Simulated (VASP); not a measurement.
Wanted: the native input for a VASP 6.6.1 run.

```yaml
Task: single point
Functional: PBEsol
Potentials_or_basis: VASP PAW PBE potentials, release 64 (Pb_d)
Cutoff: 500 eV
k_mesh: 14 × 14 × 14
Occupations: fermi-dirac, width 0.1 eV
Spin: no spin polarisation
Dipole_correction: no
Further_INCAR_settings: ALGO = Normal; EDIFF = 1e-06; NBANDS = 13
```

The structure of Pb lies in POSCAR:

```
Pb
1.0
    0.0000000000      2.4681032303      2.4681032303
    2.4681032303      0.0000000000      2.4681032303
    2.4681032303      2.4681032303      0.0000000000
Pb
1
Direct
    0.0000000000      0.0000000000      0.0000000000
```

The input as run:

INCAR

```
  ALGO = Normal
  EDIFF = 1E-6
  ENCUT = 500
  GGA = PS
  GGA_COMPAT = False
  ISIF = 2
  ISMEAR = -1
  LASPH = True
  LCHARG = True
  LELF = True
  LREAL = False
  LVHAR = True
  LWAVE = False
  NBANDS = 13
  NELM = 120
  PREC = Accurate
  SIGMA = 0.1
```

KPOINTS

```
k-points
0
Gamma
  14 14 14
```

Potentials or basis: VASP PAW PBE potentials, release 64 (Pb_d).

Launch:

```sh
$ cat potpaw_PBE.64/Pb_d/POTCAR > POTCAR
$ mpirun -np 1 vasp_std > vasp.out
```

It gave:

```json
{"Pressure": "-0.1 GPa", "Band gap on the k mesh": "zero (bands 7 and 8 overlap by 9.07 eV)"}
```

Caveat: the PAW data sets were made with another functional, which shifts forces and pressure a little; spin-orbit coupling is left out, which moves the levels of the heavy elements.

It took 34 s on 1 thread of Intel Xeon 8481C (shared host), peak memory 0.18 GiB.
